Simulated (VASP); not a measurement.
# SrAl2GeS4 (I-42m) in VASP: notebook

The runs below take SrAl2GeS4 through single point, with PBE.

Everything below comes from runs of VASP 6.6.1. Logs are shortened: lines on timing, memory, paths and dates and some standing lists are left out, and cuts for length are marked.

## 1. The cell of the first run

It takes space group I-42m (No. 121, tetragonal). Conventional cell: a = 6.686 Å, b = 6.686 Å, c = 7.850 Å, α = 90.00°, β = 90.00°, γ = 90.00°. Ge (site symmetry -42m) has 4 S at 2.16 Å within 2.9 Å. Within 3.4 Å of Al (site symmetry -4) lie 4 S at 2.54 Å. S (site symmetry m) has 1 Ge at 2.16 Å and 2 Al at 2.54 Å within 2.9 Å. Within 4.2 Å of Sr (site symmetry -42m) lie 8 S at 3.19 to 3.23 Å and 8 Al at 3.88 Å and 2 Ge at 3.93 Å.

## 2. Single point, PBE

Input file INCAR:

```
  ALGO = Normal
  EDIFF = 1E-6
  ENCUT = 520
  GGA = PE
  ISIF = 2
  ISMEAR = -1
  LASPH = T
  LCHARG = F
  LREAL = F
  LWAVE = F
  NBANDS = 37
  NELM = 100
  PREC = Accurate
  SIGMA = 0.0151
```

Input file KPOINTS:

```
k-points
0
Gamma
  4 4 4
```

Input file POSCAR:

```
SrAl2GeS4
1.0
   -3.3430870000      3.3430870000      3.9252390000
    3.3430870000     -3.3430870000      3.9252390000
    3.3430870000      3.3430870000     -3.9252390000
Ge Al S Sr
1 2 4 1
Direct
    0.5000000000      0.5000000000      0.0000000000
    0.7500000000      0.2500000000      0.5000000000
    0.2500000000      0.7500000000      0.5000000000
    0.5323000000      0.5323000000      0.3766000000
    0.4677000000      0.8443000000      0.0000000000
    0.1557000000      0.1557000000      0.6234000000
    0.8443000000      0.4677000000      0.0000000000
    0.0000000000      0.0000000000      0.0000000000
```

Potentials or basis: VASP PAW PBE potentials, release 64 (Ge_d, Al, S, Sr_sv).

Command:

```
$ cat potpaw_PBE.64/Ge_d/POTCAR potpaw_PBE.64/Al/POTCAR potpaw_PBE.64/S/POTCAR potpaw_PBE.64/Sr_sv/POTCAR > POTCAR
$ mpirun -np 1 vasp_std > vasp.out
```

OUTCAR:

```text
EDIFF = 1E-6
   ENCUT = 520
   GGA = PE
   ISIF = 2
   ISMEAR = -1
   LASPH = T
   LREAL = F
   NELM = 100
   PREC = Accurate

 ion  position               nearest neighbor table
   1  0.500  0.500  0.000-   5 2.16   7 2.16   6 2.16   4 2.16   8 3.93   8 3.93
   2  0.750  0.250  0.500-   4 2.54   7 2.54   5 2.54   6 2.54   8 3.88   8 3.88   8 3.88   8 3.88

   3  0.250  0.750  0.500-   4 2.54   5 2.54   7 2.54   6 2.54   8 3.88   8 3.88   8 3.88   8 3.88

   4  0.532  0.532  0.377-   1 2.16   2 2.54   3 2.54   8 3.19   8 3.23
   5  0.468  0.844  0.000-   1 2.16   2 2.54   3 2.54   8 3.19   8 3.23
   6  0.156  0.156  0.623-   1 2.16   2 2.54   3 2.54   8 3.19   8 3.23
   7  0.844  0.468  0.000-   1 2.16   3 2.54   2 2.54   8 3.19   8 3.23
   8  0.000  0.000  0.000-   6 3.19   4 3.19   7 3.19   5 3.19   4 3.23   7 3.23   5 3.23   6 3.23
                             3 3.88   2 3.88   2 3.88   3 3.88   2 3.88   2 3.88   3 3.88   3 3.88

  LATTYP: Found a body centered tetragonal cell.
 ALAT       =     6.6861740000
 C/A-ratio  =     1.1741360605

  Lattice vectors:

 A1 = (  -3.3430870000,   3.3430870000,   3.9252390000)
 A2 = (   3.3430870000,  -3.3430870000,   3.9252390000)
 A3 = (   3.3430870000,   3.3430870000,  -3.9252390000)

Analysis of symmetry for initial positions (statically):
=====================================================================
 Subroutine PRICEL returns:
 Original cell was already a primitive cell.

 Routine SETGRP: Setting up the symmetry group for a
 body centered tetragonal supercell.

 Subroutine GETGRP returns: Found  8 space group operations
 (whereof  8 operations were pure point group operations)
 out of a pool of 16 trial point group operations.

The static configuration has the point symmetry D_2d.

Analysis of symmetry for dynamics (positions and initial velocities):
=====================================================================
 Subroutine PRICEL returns:
 Original cell was already a primitive cell.

 Routine SETGRP: Setting up the symmetry group for a
 body centered tetragonal supercell.

 Subroutine GETGRP returns: Found  8 space group operations
 (whereof  8 operations were pure point group operations)
 out of a pool of 16 trial point group operations.

The dynamic configuration has the point symmetry D_2d.

 Subroutine INISYM returns: Found  8 space group operations
 (whereof  8 operations are pure point group operations),
 and found     1 'primitive' translations

----------------------------------------------------------------------------------------

                                     Primitive cell

  volume of cell :     175.4775

  direct lattice vectors                    reciprocal lattice vectors
    -3.343087000  3.343087000  3.925239000     0.000000000  0.149562366  0.127380779
     3.343087000 -3.343087000  3.925239000     0.149562366  0.000000000  0.127380779
     3.343087000  3.343087000 -3.925239000     0.149562366  0.149562366  0.000000000

  length of vectors
     6.144913554  6.144913554  6.144913554     0.196455501  0.196455501  0.211513126

  position of ions in fractional coordinates (direct lattice)
     0.500000000  0.500000000  0.000000000
     0.750000000  0.250000000  0.500000000
     0.250000000  0.750000000  0.500000000
     0.532300000  0.532300000  0.376600000
     0.467700000  0.844300000  0.000000000
     0.155700000  0.155700000  0.623400000
     0.844300000  0.467700000  0.000000000
     0.000000000  0.000000000  0.000000000

  ion indices of the primitive-cell ions
   primitive index   ion index
                 1           1
                 2           2
                 3           3
                 4           4
                 5           5
                 6           6
                 7           7
                 8           8

----------------------------------------------------------------------------------------

 KPOINTS: k-points

Automatic generation of k-mesh.
 Grid dimensions read from file:
 generate k-points for:    4    4    4

 Generating k-lattice:

  Cartesian coordinates                     Fractional coordinates (reciprocal lattice)
     0.000000000  0.037390591  0.031845195     0.250000000  0.000000000 -0.000000000
     0.037390591  0.000000000  0.031845195     0.000000000  0.250000000 -0.000000000
     0.037390591  0.037390591  0.000000000     0.000000000  0.000000000  0.250000000

  Length of vectors
     0.049113875  0.049113875  0.052878281

  Shift w.r.t. Gamma in fractional coordinates (k-lattice)
     0.000000000  0.000000000  0.000000000

 Subroutine IBZKPT returns following result:
 ===========================================

 Found     13 irreducible k-points:

 Following reciprocal coordinates:
            Coordinates               Weight
  0.000000  0.000000  0.000000      1.000000
  0.250000  0.000000  0.000000      8.000000
  0.500000  0.000000  0.000000      4.000000
  0.250000  0.250000  0.000000      8.000000
  0.500000  0.250000  0.000000     16.000000
 -0.250000  0.250000  0.000000      4.000000
  0.500000  0.500000  0.000000      2.000000
  0.250000  0.250000  0.250000      2.000000
 -0.250000  0.250000  0.250000      4.000000
  0.500000  0.500000  0.250000      4.000000
 -0.250000  0.500000  0.250000      8.000000
 -0.250000 -0.250000  0.250000      2.000000
  0.500000  0.500000  0.500000      1.000000
   k-points           NKPTS =     13   k-points in BZ     NKDIM =     13   number of bands    NBANDS=     37
   number of dos      NEDOS =    301   number of ions     NIONS =      8
   total plane-waves  NPLWV = 110592
   dimension x,y,z NGX =    48 NGY =   48 NGZ =   48
   dimension x,y,z NGXF=    96 NGYF=   96 NGZF=   96
   ions per type =               1   2   4   1
   NGX,Y,Z   is equivalent  to a cutoff of  12.99, 12.99, 12.99 a.u.
   NGXF,Y,Z  is equivalent  to a cutoff of  25.97, 25.97, 25.97 a.u.
 SYSTEM =  unknown system
   PREC   = accura    normal or accurate (medium, high low for compatibility)
   ISTART =      0    job   : 0-new  1-cont  2-samecut
   ICHARG =      2    charge: 1-file 2-atom 10-const
   ISPIN  =      1    spin polarized calculation?
   LNONCOLLINEAR =      F non collinear calculations
   LSORBIT =      F    spin-orbit coupling
   LASPH  =      T    aspherical Exc in radial PAW
   ENCUT  =  520.0 eV  38.22 Ry    6.18 a.u.  11.43 11.43 11.43*2*pi/ulx,y,z
   NELM   =    100;   NELMIN=  2; NELMDL= -5     # of ELM steps
   EDIFF  = 0.1E-05   stopping-criterion for ELM
   LREAL  =      F    real-space projection
   EDIFFG = 0.1E-04   stopping-criterion for IOM
   NSW    =      0    number of steps for IOM
   IBRION =     -1    ionic relax: 0-MD 1-quasi-New 2-CG
   NFREE  =      0    steps in history (QN), initial steepest desc. (CG)
   ISIF   =      2    stress and relaxation
   ISYM   =      2    0-nonsym 1-usesym 2-fastsym
   POTIM  = 0.5000    time-step for ionic-motion
   TEBEG  =    0.0;   TEEND  =   0.0 temperature during run
   PSTRESS=    0.0 pullay stress
   NELECT =      54.0000    total number of electrons
   NUPDOWN=      -1.0000    fix difference up-down
   EMIN   =  10.00;   EMAX   =-10.00  energy-range for DOS
   EFERMI =   0.00;   METHOD = LEGACY
   ISMEAR =    -1;   SIGMA  =   0.02  broadening in eV -4-tet -1-fermi 0-gaus
   EFERMI_NEDOS =   21; number of points for ismear=-14 and -15
   IALGO  =     38    algorithm
   IMIX   =      4    mixing-type and parameters
     AMIX     =   0.40;   BMIX     =  1.00
     AMIX_MAG =   1.60;   BMIX_MAG =  1.00
  volume/ion in A,a.u.               =      21.93       148.02
  Fermi-wavevector in a.u.,A,eV,Ry     =   1.105263  2.088644 16.620960  1.221606
  Thomas-Fermi vector in A             =   2.241748
   LORBIT       =      0    0 simple, 1 ext, 2 COOP (PROOUT), +10 PAW based schemes
   GGA     = PE    functional components
   LHFCALC =     F    Hartree Fock is set to
   AEXX    =    0.0000 exact exchange contribution
   IVDW    =     0    specifies the selected vdW correction
   LEPSILON=     F    determine dielectric tensor
   LRPA    =     F    only Hartree local field effects (RPA)
 non-spin polarized calculation
  energy-cutoff  :      520.00
  volume of cell :      175.48
 maximum number of plane-waves:      4767
 NGX is ok and might be reduce to    48

 number of electron      53.9999992 magnetization

 Free energy of the ion-electron system (eV)
  ---------------------------------------------------
  ext. energy  EPLUGINS =         0.00000000
  ---------------------------------------------------
  free energy    TOTEN  =       -33.86744700 eV

  energy without entropy =      -33.86521737  energy(sigma->0) =      -33.86633219

 E-fermi :   6.1490     XC(G=0):  -9.4520

 val. band max:        6.1318691651   @ k =   0.2500   0.2500   0.0000
 cond. band min:       6.2711380635   @ k =  -0.2500  -0.2500   0.2500
 fundamental gap:      0.1392688985
 Fermi energy:         6.1489675466

 k-point     1 :       0.0000    0.0000    0.0000
  band No.  band energies     occupation
      1     -30.6900      2.00000
      2     -20.6601      2.00000
      3     -20.6601      2.00000
      4     -20.6447      2.00000
      5     -20.5972      2.00000
      6     -20.5736      2.00000
[... 29 lines left out ...]
     36       9.1719      0.00000
     37      10.0783      0.00000

 k-point     2 :       0.2500    0.0000    0.0000
  band No.  band energies     occupation
      1     -30.6900      2.00000
      2     -20.6600      2.00000
      3     -20.6600      2.00000
      4     -20.6447      2.00000
      5     -20.5972      2.00000
      6     -20.5736      2.00000
[... 29 lines left out ...]
     36       9.4821      0.00000
     37       9.6563      0.00000
[... 398 lines left out ...]
     36       9.2059      0.00000
     37      10.1709      0.00000

 k-point    13 :       0.5000    0.5000    0.5000
  band No.  band energies     occupation
      1     -30.6898      2.00000
      2     -20.6599      2.00000
      3     -20.6599      2.00000
      4     -20.6446      2.00000
      5     -20.5972      2.00000
      6     -20.5737      2.00000
[... 29 lines left out ...]
     36       9.5134      0.00000
     37       9.5335      0.00000

------------------------ aborting loop because EDIFF is reached ----------------------------------------

  FORCE on cell =-STRESS in cart. coord.  units (eV):
  Direction    XX          YY          ZZ          XY          YZ          ZX
  --------------------------------------------------------------------------------------
  -------------------------------------------------------------------------------------
  Total        6.6009184      6.6009184      1.6930497      0.0000000      0.0000000      0.0000000
  in kB       60.2689319     60.2689319     15.4581974      0.0000000      0.0000000      0.0000000
  external PRESSURE =      45.3320204 kB  Pullay stress =       0.0000000 kB

 VOLUME and BASIS-vectors are now :
 -----------------------------------------------------------------------------
  energy-cutoff  :      520.00
  volume of cell :      175.48
      direct lattice vectors                 reciprocal lattice vectors
    -3.343087000  3.343087000  3.925239000     0.000000000  0.149562366  0.127380779
     3.343087000 -3.343087000  3.925239000     0.149562366  0.000000000  0.127380779
     3.343087000  3.343087000 -3.925239000     0.149562366  0.149562366  0.000000000

 POSITION                                       TOTAL-FORCE (eV/Angst)
 -----------------------------------------------------------------------------------
      0.00000      0.00000      3.92524         0.000000     -0.000000      0.000000
      0.00000      3.34309      1.96262         0.000000     -0.000000      0.000000
      3.34309      0.00000      1.96262         0.000000     -0.000000      0.000000
      1.25901      1.25901      2.70056         0.901387      0.901387     -1.584216
      1.25901     -1.25901      5.14991         0.901387     -0.901387      1.584216
      2.08408      2.08408     -1.22467        -0.901387     -0.901387     -1.584216
     -1.25901      1.25901      5.14991        -0.901387      0.901387      1.584216
      0.00000      0.00000      0.00000         0.000000     -0.000000      0.000000
 -----------------------------------------------------------------------------------
    total drift:                               -0.000005     -0.000005     -0.000004

  FREE ENERGIE OF THE ION-ELECTRON SYSTEM (eV)
  ---------------------------------------------------
  free  energy   TOTEN  =       -33.8674469988 eV

  energy  without entropy=      -33.8652173717  energy(sigma->0) =      -33.86633219
```

Run time: 1.9 min. Hardware: 1 thread of AMD EPYC 7R13 (Zen 3), shared host; peak memory 0.33 GiB.

What came out:

| Item | Value |
| --- | --- |
| Free energy | -33.8674 eV |
| Pressure | 4.5 GPa |
| Largest force | 2.033 eV/Å |
| Band gap on the k mesh | zero (bands 27 and 28 overlap by 0.19 eV) |

Forces on the atoms (eV/Å):
```
Ge   0.000  0.000  0.000
Al   0.000  0.000  0.000
Al   0.000  0.000  0.000
S    0.901  0.901 -1.584
S    0.901 -0.901  1.584
S   -0.901 -0.901 -1.584
S   -0.901  0.901  1.584
Sr   0.000  0.000  0.000
```

Stress tensor (GPa, compression positive):
```
6.03 0.00 0.00
0.00 6.03 0.00
0.00 0.00 1.55
```

Caveat: the cell stands under pressure; forces of over 1 eV/Å act on the atoms, so gaps and moduli don't describe the material at rest.

(Part 1 of 2 ends here.)

The gap in the log of VASP goes by the Fermi energy; the results here count the filled bands.